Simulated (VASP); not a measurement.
# B17N16 in VASP: further runs

B17N16 is run at these levels: PBEsol; tasks: single point.

Program: VASP 6.6.1. These are calculated values, not measurements. Logs are shortened: lines on timing, memory, paths and dates and some standing lists are left out, and cuts for length are marked.

### 1 The cell of the first run

The cell holds a slab with vacuum, 33 atoms: a = 10.040 Å, b = 10.040 Å, c = 11.000 Å, α = 90.00°, β = 90.00°, γ = 120.00°.

### 2 Single point, PBEsol, collinear spin

Contents of INCAR:

```
ALGO     = Normal         # electronic algorithm
EDIFF    = 1E-6           # SCF threshold, eV
ENCUT    = 520            # plane-wave cutoff, eV
GGA      = PS             # functional
ISIF     = 2              # what is computed and relaxed
ISMEAR   = -1             # smearing method
ISPIN    = 2              # spin polarisation
LASPH    = True           # aspherical terms in the spheres
LCHARG   = True           # write CHGCAR
LELF     = True           # ELF
LORBIT   = 11             # projections on sites
LREAL    = Auto         
LVHAR    = True         
LWAVE    = False          # write WAVECAR
MAGMOM   = 0 0 0 0 0 0 0 0 0 0 0 0 0 0 0 0 1 0 0 0 0 0 0 0 0 0 0 0 0 0 0 0 0 # initial moments
NBANDS   = 92             # bands
NELM     = 150            # most SCF steps
PREC     = Accurate       # precision mode
SIGMA    = 0.05           # smearing width, eV
```

Contents of KPOINTS:

```
k-points
0
Gamma
  1 1 1
```

Contents of POSCAR:

```
B17N16
1.0
   10.0400000000      0.0000000000      0.0000000000
   -5.0200000000      8.6948950000      0.0000000000
    0.0000000000      0.0000000000     11.0000000000
B N
17 16
Direct
   -0.0000771294      0.0027778303      0.0869820753
   -0.0002713180      0.2526033617      0.0847859202
   -0.0012557700      0.5018059479      0.0848785148
   -0.0008155034      0.7523458351      0.0897532753
    0.2509712742      0.0042685087      0.0929119848
    0.2499490676      0.2525935813      0.0848371699
    0.2494187190      0.5017628820      0.0849329837
    0.2447508248      0.7491170964      0.0931955157
    0.5034766475      0.0099184338      0.1243470581
    0.4995811840      0.2529262676      0.0906100712
    0.5001208440      0.5018112713      0.0849642123
    0.5014145998      0.7491121462      0.0933567208
    0.7503741854      0.0042883463      0.0928270231
    0.7504022469      0.2529158900      0.0905860129
    0.7496507578      0.5022640069      0.0883122606
    0.7502065618      0.7523573554      0.0897479046
    0.4377155078      0.8779283932      0.2484019963
    0.1663167976      0.0859365817      0.0862464390
    0.1664860303      0.3358979599      0.0842798298
    0.1656338062      0.5849692406      0.0850665385
    0.1664975127      0.8357865399      0.0937183796
    0.4158427417      0.0880705094      0.0979686808
    0.4164203314      0.3362281650      0.0844156613
    0.4163887741      0.5849623105      0.0851454648
    0.4145150545      0.8320280218      0.1070863968
    0.6692766082      0.0880615984      0.0979690938
    0.6667266254      0.3363880433      0.0909284460
    0.6666593687      0.5861225950      0.0874444244
    0.6663496711      0.8358061760      0.0936732810
    0.9166873511      0.0859452722      0.0861714578
    0.9168664049      0.3362202016      0.0843579125
    0.9165095799      0.5861101128      0.0873818355
    0.9164638426      0.8358798175      0.0890793586
```

Potentials or basis: VASP PAW PBE potentials, release 64 (B, N).

Run with:

```bash
$ cat potpaw_PBE.64/B/POTCAR potpaw_PBE.64/N/POTCAR > POTCAR
$ mpirun -np 1 vasp_gam > vasp.out
```

OUTCAR:

```text
EDIFF = 1E-6
   ENCUT = 520
   GGA = PS
   ISIF = 2
   ISMEAR = -1
   ISPIN = 2
   LASPH = True
   LORBIT = 11
   LREAL = Auto
   NELM = 150
   PREC = Accurate

 ion  position               nearest neighbor table
   1  1.000  0.003  0.087-  18 1.45  30 1.45  33 1.45
   2  1.000  0.253  0.085-  31 1.45  30 1.45  19 1.45
   3  0.999  0.502  0.085-  31 1.44  32 1.45  20 1.45
   4  0.999  0.752  0.090-  33 1.45  32 1.45  21 1.46
   5  0.251  0.004  0.093-  22 1.43  18 1.45  21 1.46
   6  0.250  0.253  0.085-  23 1.45  18 1.45  19 1.45
   7  0.249  0.502  0.085-  19 1.44  24 1.45  20 1.45
   8  0.245  0.749  0.093-  20 1.43  21 1.43  25 1.48
   9  0.503  0.010  0.124-  22 1.47  26 1.47  25 1.56  17 1.78
  10  0.500  0.253  0.091-  22 1.44  23 1.45  27 1.45
  11  0.500  0.502  0.085-  23 1.44  28 1.45  24 1.45
  12  0.501  0.749  0.093-  24 1.43  29 1.43  25 1.48
  13  0.750  0.004  0.093-  26 1.43  30 1.45  29 1.46
  14  0.750  0.253  0.091-  26 1.44  31 1.45  27 1.45
  15  0.750  0.502  0.088-  27 1.44  28 1.45  32 1.45
  16  0.750  0.752  0.090-  33 1.45  28 1.45  29 1.46
  17  0.438  0.878  0.248-  25 1.60   9 1.78
  18  0.166  0.086  0.086-   1 1.45   5 1.45   6 1.45
  19  0.166  0.336  0.084-   7 1.44   2 1.45   6 1.45
  20  0.166  0.585  0.085-   8 1.43   3 1.45   7 1.45
  21  0.166  0.836  0.094-   8 1.43   4 1.46   5 1.46
  22  0.416  0.088  0.098-   5 1.43  10 1.44   9 1.47
  23  0.416  0.336  0.084-  11 1.44   6 1.45  10 1.45
  24  0.416  0.585  0.085-  12 1.43  11 1.45   7 1.45
  25  0.415  0.832  0.107-   8 1.48  12 1.48   9 1.56  17 1.60
  26  0.669  0.088  0.098-  13 1.43  14 1.44   9 1.47
  27  0.667  0.336  0.091-  15 1.44  10 1.45  14 1.45
  28  0.667  0.586  0.087-  16 1.45  11 1.45  15 1.45
  29  0.666  0.836  0.094-  12 1.43  16 1.46  13 1.46
  30  0.917  0.086  0.086-   1 1.45  13 1.45   2 1.45
  31  0.917  0.336  0.084-   3 1.44   2 1.45  14 1.45
  32  0.917  0.586  0.087-   4 1.45   3 1.45  15 1.45
  33  0.916  0.836  0.089-   4 1.45  16 1.45   1 1.45

  LATTYP: Found a hexagonal cell.
 ALAT       =    10.0400000000
 C/A-ratio  =     1.0956175299

  Lattice vectors:

 A1 = (  10.0400000000,   0.0000000000,   0.0000000000)
 A2 = (  -5.0200000000,   8.6948950000,   0.0000000000)
 A3 = (   0.0000000000,   0.0000000000,  11.0000000000)

Analysis of symmetry for initial positions (statically):
=====================================================================
 Subroutine PRICEL returns:
 Original cell was already a primitive cell.

 Routine SETGRP: Setting up the symmetry group for a
 hexagonal supercell.

 Subroutine GETGRP returns: Found  1 space group operations
 (whereof  1 operations were pure point group operations)
 out of a pool of 24 trial point group operations.

The static configuration has the point symmetry C_1 .

Analysis of symmetry for dynamics (positions and initial velocities):
=====================================================================
 Subroutine PRICEL returns:
 Original cell was already a primitive cell.

 Routine SETGRP: Setting up the symmetry group for a
 hexagonal supercell.

 Subroutine GETGRP returns: Found  1 space group operations
 (whereof  1 operations were pure point group operations)
 out of a pool of 24 trial point group operations.

The dynamic configuration has the point symmetry C_1 .

Analysis of structural, dynamic, and magnetic symmetry:
=====================================================================
 Subroutine PRICEL returns:
 Original cell was already a primitive cell.

 Routine SETGRP: Setting up the symmetry group for a
 hexagonal supercell.

 Subroutine GETGRP returns: Found  1 space group operations
 (whereof  1 operations were pure point group operations)
 out of a pool of 24 trial point group operations.

The overall configuration has the point symmetry C_1 .

 Subroutine INISYM returns: Found  1 space group operations
 (whereof  1 operations are pure point group operations),
 and found     1 'primitive' translations

[... 107 lines left out ...]
 ===========================================

 Found      1 irreducible k-points:

 Following reciprocal coordinates:
            Coordinates               Weight
  0.000000  0.000000  0.000000      1.000000
   k-points           NKPTS =      1   k-points in BZ     NKDIM =      1   number of bands    NBANDS=     92
   number of dos      NEDOS =    301   number of ions     NIONS =     33
   total plane-waves  NPLWV = 537600
   dimension x,y,z NGX =    80 NGY =   80 NGZ =   84
   dimension x,y,z NGXF=   160 NGYF=  160 NGZF=  168
   ions per type =              17  16
   NGX,Y,Z   is equivalent  to a cutoff of  13.25, 13.25, 12.70 a.u.
   NGXF,Y,Z  is equivalent  to a cutoff of  26.49, 26.49, 25.39 a.u.
 SYSTEM =  unknown system
   PREC   = accura    normal or accurate (medium, high low for compatibility)
   ISTART =      0    job   : 0-new  1-cont  2-samecut
   ICHARG =      2    charge: 1-file 2-atom 10-const
   ISPIN  =      2    spin polarized calculation?
   LNONCOLLINEAR =      F non collinear calculations
   LSORBIT =      F    spin-orbit coupling
   LASPH  =      T    aspherical Exc in radial PAW
   ENCUT  =  520.0 eV  38.22 Ry    6.18 a.u.  18.67 18.67 20.45*2*pi/ulx,y,z
   NELM   =    150;   NELMIN=  2; NELMDL= -5     # of ELM steps
   EDIFF  = 0.1E-05   stopping-criterion for ELM
   LREAL  =      T    real-space projection
   EDIFFG = 0.1E-04   stopping-criterion for IOM
   NSW    =      0    number of steps for IOM
   IBRION =     -1    ionic relax: 0-MD 1-quasi-New 2-CG
   NFREE  =      0    steps in history (QN), initial steepest desc. (CG)
   ISIF   =      2    stress and relaxation
   ISYM   =      2    0-nonsym 1-usesym 2-fastsym
   POTIM  = 0.5000    time-step for ionic-motion
   TEBEG  =    0.0;   TEEND  =   0.0 temperature during run
   PSTRESS=    0.0 pullay stress
   NELECT =     131.0000    total number of electrons
   NUPDOWN=      -1.0000    fix difference up-down
   EMIN   =  10.00;   EMAX   =-10.00  energy-range for DOS
   EFERMI =   0.00;   METHOD = LEGACY
   ISMEAR =    -1;   SIGMA  =   0.05  broadening in eV -4-tet -1-fermi 0-gaus
   EFERMI_NEDOS =   21; number of points for ismear=-14 and -15
   IALGO  =     38    algorithm
   IMIX   =      4    mixing-type and parameters
     AMIX     =   0.40;   BMIX     =  1.00
     AMIX_MAG =   1.60;   BMIX_MAG =  1.00
  volume/ion in A,a.u.               =      29.10       196.37
  Fermi-wavevector in a.u.,A,eV,Ry     =   0.842756  1.592577  9.663363  0.710237
  Thomas-Fermi vector in A             =   1.957513
   LORBIT       =     11    0 simple, 1 ext, 2 COOP (PROOUT), +10 PAW based schemes
   GGA     = PS    functional components
   LHFCALC =     F    Hartree Fock is set to
   AEXX    =    0.0000 exact exchange contribution
   IVDW    =     0    specifies the selected vdW correction
   LEPSILON=     F    determine dielectric tensor
   LRPA    =     F    only Hartree local field effects (RPA)
 spin polarized calculation
  energy-cutoff  :      520.00
  volume of cell :      960.26
 maximum number of plane-waves:     12900
 NGX is ok and might be reduce to    80
   NGX = 37   NGY = 37   NGZ = 41

 number of electron     131.0000003 magnetization       0.9999791

 Free energy of the ion-electron system (eV)
  ---------------------------------------------------
  ext. energy  EPLUGINS =         0.00000000
  ---------------------------------------------------
  free energy    TOTEN  =      -293.44387265 eV

  energy without entropy =     -293.44383202  energy(sigma->0) =     -293.44385234

 E-fermi :  -1.1202     XC(G=0):  -3.9976

 val. band max:       -1.6330821030   @ k =   0.0000   0.0000   0.0000
 cond. band min:      -0.5897226922   @ k =   0.0000   0.0000   0.0000
 fundamental gap:      1.0433594108
 Fermi energy:        -1.1202294392

 spin component 1

 k-point     1 :       0.0000    0.0000    0.0000
  band No.  band energies     occupation
      1     -21.5103      1.00000
      2     -20.7044      1.00000
      3     -20.1823      1.00000
      4     -20.1385      1.00000
      5     -20.0572      1.00000
      6     -20.0286      1.00000
[... 69 lines left out ...]
     76       2.1931      0.00000
     77       2.6835      0.00000
 Fermi energy:        -1.1202294392

 spin component 2

 k-point     1 :       0.0000    0.0000    0.0000
  band No.  band energies     occupation
      1     -21.4590      1.00000
      2     -20.6598      1.00000
      3     -20.1759      1.00000
      4     -20.1312      1.00000
      5     -20.0478      1.00000
      6     -20.0158      1.00000
[... 69 lines left out ...]
     76       2.2222      0.00000
     77       2.7543      0.00000
 [bands above 77 left out]

------------------------ aborting loop because EDIFF is reached ----------------------------------------

  FORCE on cell =-STRESS in cart. coord.  units (eV):
  Direction    XX          YY          ZZ          XY          YZ          ZX
  --------------------------------------------------------------------------------------
  -------------------------------------------------------------------------------------
  Total       -2.0865971     -0.8635038     -0.3121516     -0.0134025      0.0179968     -0.0013277
  in kB       -3.4814363     -1.4407349     -0.5208173     -0.0223618      0.0300272     -0.0022152
  external PRESSURE =      -1.8143295 kB  Pullay stress =       0.0000000 kB

 VOLUME and BASIS-vectors are now :
 -----------------------------------------------------------------------------
  energy-cutoff  :      520.00
  volume of cell :      960.26
      direct lattice vectors                 reciprocal lattice vectors
    10.040000000  0.000000000  0.000000000     0.099601594  0.057505007  0.000000000
    -5.020000000  8.694895000  0.000000000     0.000000000  0.115010014  0.000000000
     0.000000000  0.000000000 11.000000000     0.000000000  0.000000000  0.090909091

 POSITION                                       TOTAL-FORCE (eV/Angst)
 -----------------------------------------------------------------------------------
     10.02528      0.02415      0.95680        -0.001458      0.000211     -0.008938
      8.76921      2.19636      0.93265         0.008650     -0.000095     -0.005897
      7.50833      4.36315      0.93366         0.005469      0.005413     -0.001447
      6.25504      6.54157      0.98729         0.009084      0.008560     -0.004511
      2.49832      0.03711      1.02203         0.000953      0.002169      0.003028
      1.24147      2.19627      0.93321        -0.011110      0.001673     -0.006040
[... 25 lines left out ...]
      6.25948      5.09617      0.96120        -0.005892     -0.001730      0.004079
      5.00518      7.26789      0.97987        -0.000064     -0.000106      0.011470
 -----------------------------------------------------------------------------------
    total drift:                                0.014113     -0.006306     -0.003907

  FREE ENERGIE OF THE ION-ELECTRON SYSTEM (eV)
  ---------------------------------------------------
  free  energy   TOTEN  =      -293.4438726500 eV

  energy  without entropy=     -293.4438320226  energy(sigma->0) =     -293.44385234

 total charge

# of ion       s       p       d       tot
------------------------------------------
    1        0.737   1.425   0.000   2.161
    2        0.737   1.422   0.000   2.159
    3        0.738   1.431   0.000   2.169
    4        0.736   1.423   0.000   2.159
    5        0.735   1.420   0.000   2.155
    6        0.737   1.422   0.000   2.159
[... 25 lines left out ...]
   32        1.217   2.785   0.000   4.002
   33        1.217   2.786   0.000   4.003
--------------------------------------------------
tot         32.062  68.088   0.000 100.149

 magnetization (x)

# of ion       s       p       d       tot
------------------------------------------
    1        0.000   0.002   0.000   0.003
    2       -0.000  -0.000   0.000  -0.000
    3        0.000   0.001   0.000   0.002
    4       -0.000  -0.000   0.000  -0.001
    5        0.000   0.004   0.000   0.004
    6       -0.000  -0.000   0.000  -0.000
[... 25 lines left out ...]
   32        0.000   0.001   0.000   0.001
   33        0.000   0.001   0.000   0.001
--------------------------------------------------
tot          0.049   0.504   0.000   0.553
```

It took 6.8 min on 1 thread of AMD EPYC 9R45 (Zen 5), shared host; peak memory 1.3 GiB.

What came out:

```
Free energy                                           : -293.4439 eV
Largest force                                         : 0.032 eV/Å
Band gap on the k mesh                                : 1.04 eV
Net moment                                            : 1.00 μB per cell
Site moments                                          : B +0.00, -0.00, +0.12, +0.30 (each value once); N -0.00, +0.00, +0.01, +0.03 (each value once) μB
Valence electrons inside the program's atomic spheres : B 2.16, 2.17, 2.15, 2.11, 1.61 (each value once); N 4.00, 4.01, 3.98 (each value once)
```

Forces in eV/Å, atoms in the order of the input:
```
B   -0.001  0.000 -0.009
B    0.009  0.000 -0.006
B    0.005  0.005 -0.001
B    0.009  0.009 -0.005
B    0.001  0.002  0.003
B   -0.011  0.002 -0.006
B   -0.003 -0.003  0.013
B   -0.008 -0.008  0.004
B    0.001 -0.013  0.003
B    0.010  0.005  0.002
B   -0.004  0.005 -0.004
B    0.004 -0.006 -0.013
B   -0.006  0.000  0.009
B   -0.010  0.007  0.003
B    0.004 -0.001 -0.003
B   -0.005  0.008 -0.004
B   -0.002  0.015  0.026
N   -0.002  0.000  0.001
N    0.000 -0.012 -0.003
N   -0.007 -0.001 -0.007
N    0.002  0.007 -0.007
N    0.001 -0.007  0.002
N    0.006  0.000  0.003
N    0.010  0.004 -0.001
N    0.009 -0.025 -0.019
N   -0.001 -0.005 -0.005
N   -0.002  0.014  0.002
N    0.002 -0.003  0.003
N   -0.006  0.003 -0.001
N    0.005  0.000  0.000
N   -0.005  0.001  0.003
N   -0.006 -0.002  0.004
N    0.000  0.000  0.011
```

Caveat: the k points lie up to 0.72 Å⁻¹ apart; the PAW data sets were made with another functional, which shifts forces and pressure a little.

(Part 1 of 3 ends here.)
